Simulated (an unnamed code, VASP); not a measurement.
# Two plane-wave programs on Li

File INCAR:

```
SYSTEM = Li
PREC     = Accurate       ! precision mode
ENCUT    = 520            ! plane-wave cutoff, eV
EDIFF    = 1E-6           ! SCF threshold, eV
ISMEAR   = 0              ! smearing method
SIGMA    = 0.1            ! smearing width, eV
LREAL    = .FALSE.        ! projectors in reciprocal space
LASPH    = .TRUE.         ! aspherical terms in the spheres
NELM     = 80             ! most SCF steps
ALGO     = Normal         ! electronic algorithm
ISIF     = 2              ! what is computed and relaxed
LWAVE    = .FALSE.        ! write WAVECAR
LCHARG   = .TRUE.         ! write CHGCAR
GGA      = PE             ! functional
LELF     = .TRUE.         ! ELF
LVHAR    = .TRUE.       
NBANDS   = 22             ! bands
```

File KPOINTS:

```
regular mesh
0
G
  2 4 4
  0 0 0
```

POSCAR

```
Li
1.0
    8.2656351800      0.0000000000      0.0000000000
    0.0000000000      3.8247575800      0.0000000000
    0.0000000000      0.0000000000      4.8019011200
Li
8
Direct
    0.1542829900      0.2500000000      0.5311769800
    0.3457170100      0.7500000000      0.0311769800
    0.6542829900      0.2500000000      0.9688230200
    0.8457170100      0.7500000000      0.4688230200
    0.0564999900      0.7500000000      0.8499500200
    0.4435000100      0.2500000000      0.3499500200
    0.5564999900      0.7500000000      0.6500499800
    0.9435000100      0.2500000000      0.1500499800
```

Input for the unnamed code:

```yaml
crystal:
  lattice:
    - [8.26563518, 0.0, 0.0]
    - [0.0, 3.82475758, 0.0]
    - [0.0, 0.0, 4.80190112]
  atoms:
    - { symbol: Li, position: [0.15428299, 0.25, 0.53117698] }
    - { symbol: Li, position: [0.34571701, 0.75, 0.03117698] }
    - { symbol: Li, position: [0.65428299, 0.25, 0.96882302] }
    - { symbol: Li, position: [0.84571701, 0.75, 0.46882302] }
    - { symbol: Li, position: [0.05649999, 0.75, 0.84995002] }
    - { symbol: Li, position: [0.44350001, 0.25, 0.34995002] }
    - { symbol: Li, position: [0.55649999, 0.75, 0.65004998] }
    - { symbol: Li, position: [0.94350001, 0.25, 0.15004998] }
basis:
  ecutwfc: 420
kpoints:
  mp_grid: { grid: [2, 4, 4] }
hamiltonian:
  xc: pbe
scf:
  occupations: { method: gaussian, width: 0.1 }
  lower_state_search: "off"
output:
  forces: true
  stress: true
  eigenvalues: true
```

Alike in both runs: task single point; functional PBE; k mesh 2 × 4 × 4; occupations gaussian, width 0.1 eV; no spin polarisation.

|  | VASP | unnamed code |
| --- | --- | --- |
| version | VASP 6.6.1 | unnamed code |
| potentials or method | VASP PAW PBE potentials, release 64 (Li_sv) | scalar-relativistic, plane waves, PAW |
| plane-wave cutoff (eV) | 520 | 420 |
| valence electrons in the cell | 24 | 24 |

```tsv
	VASP	unnamed code	unnamed code less VASP
gap on the k mesh at the Fermi level (eV)	none	none	-
rms of the force components (eV/Å)	0.153	0.152	-0.0010
```

Atom by atom the forces differ by 0.001 eV/Å (rms over components). A gap of «none» marks a metal or a gap that the smearing closes.

The k mesh is coarse, so the values compare programs but aren't converged. Noted on VASP's run: the cutoff is under 1.25 times that of the potentials, so the pressure is a little rough.

Cost of the runs:

- unnamed code: 2.8 s of wall time on 1 thread of an Arm Neoverse V1, started by `dft run input.yaml --threads 1 --pin off --max-ram 2560MiB --backend cpu --events-out ev --progress --plain --runs-dir out`.

Each run was timed once on a shared host, so it is rough. A run may also have computed things that aren't shown. The unnamed code was a development build. These times show the scale of the cost.
